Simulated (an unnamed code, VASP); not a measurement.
**CaSc2: VASP beside the unnamed code**

INCAR

```
SYSTEM = CaSc2
ALGO = Normal
EDIFF = 1E-6
EDIFFG = -0.04
ENCUT = 600
GGA = PE
IBRION = 2
ISIF = 3
ISMEAR = 0
LASPH = .TRUE.
LCHARG = .FALSE.
LREAL = .FALSE.
LWAVE = .FALSE.
NELM = 80
NSW = 90
PREC = Accurate
SIGMA = 0.1
```

File KPOINTS:

```
k-points
0
G
  6 6 6
  0 0 0
```

The input POSCAR:

```
CaSc2
1.0
    5.5108020147      0.0000000000      0.0000000000
   -2.7554010074      4.7724945400      0.0000000000
    0.0000000000      0.0000000000      3.3172436925
Ca Sc
1 2
Direct
    0.0000000000      0.0000000000      0.0000000000
    0.3333333333      0.6666666667      0.5000000000
    0.6666666667      0.3333333333      0.5000000000
```

Input for the unnamed code:

```yaml
crystal:
  lattice:
    - [5.5108020147, 0.0, 0.0]
    - [-2.7554010074, 4.77249454, 0.0]
    - [0.0, 0.0, 3.3172436925]
  atoms:
    - { symbol: Ca, position: [0.0, 0.0, 0.0] }
    - { symbol: Sc, position: [0.3333333333, 0.6666666667, 0.5] }
    - { symbol: Sc, position: [0.6666666667, 0.3333333333, 0.5] }
basis:
  ecutwfc: 420
kpoints:
  mp_grid: { grid: [6, 6, 6] }
hamiltonian:
  xc: pbe
scf:
  occupations: { method: gaussian, width: 0.1 }
  lower_state_search: "off"
output:
  forces: true
  stress: true
  eigenvalues: true
relax:
  adjacent_minimum: "off"
  f_tol: 0.04
  max_steps: 70
  cell: { stress_tol: 0.4 }
```

Change from the starting cell: species swapped into the NdGa2 type (P6/mmm, No. 191).

Alike in both runs: task relaxation of cell and atoms; functional PBE; k mesh 6 × 6 × 6; occupations gaussian, width 0.1 eV; no spin polarisation.

|  | VASP | unnamed code |
| --- | --- | --- |
| version | VASP 6.6.1 | unnamed code |
| potentials or method | VASP PAW PBE potentials, release 64 (Ca_sv, Sc_sv) | scalar-relativistic, plane waves, PAW |
| plane-wave cutoff (eV) | 600 | 420 |
| valence electrons in the cell | 32 | 32 |

```tsv
	VASP	unnamed code	unnamed code less VASP
gap on the k mesh at the Fermi level, each at its own relaxed structure (eV)	none	none	-
relaxed volume (Å³/atom)	29.29	29.08	-0.205
relaxed length of the cell vector where the two differ most in proportion (Å)	3.340	3.317	-0.0230
```

A gap of «none» marks a metal or a gap that the smearing closes.

Time and hardware:

|  | VASP | unnamed code |
| --- | --- | --- |
| wall time | not given | 11 s |
| run on | 1 core | 1 thread |
| processor | Intel Xeon 8259CL | Arm Neoverse N1 |
| launch command | `mpirun -np 1 vasp_std > vasp.out` | `dft run input.yaml --threads 1 --pin off --max-ram 2048MiB --backend cpu --events-out ev --progress --plain --runs-dir out` |

Each time is that of a single run on a host shared with other jobs, which can slow it. The unnamed code's time covers its whole relaxation, of 2 steps. The unnamed code was a development build.
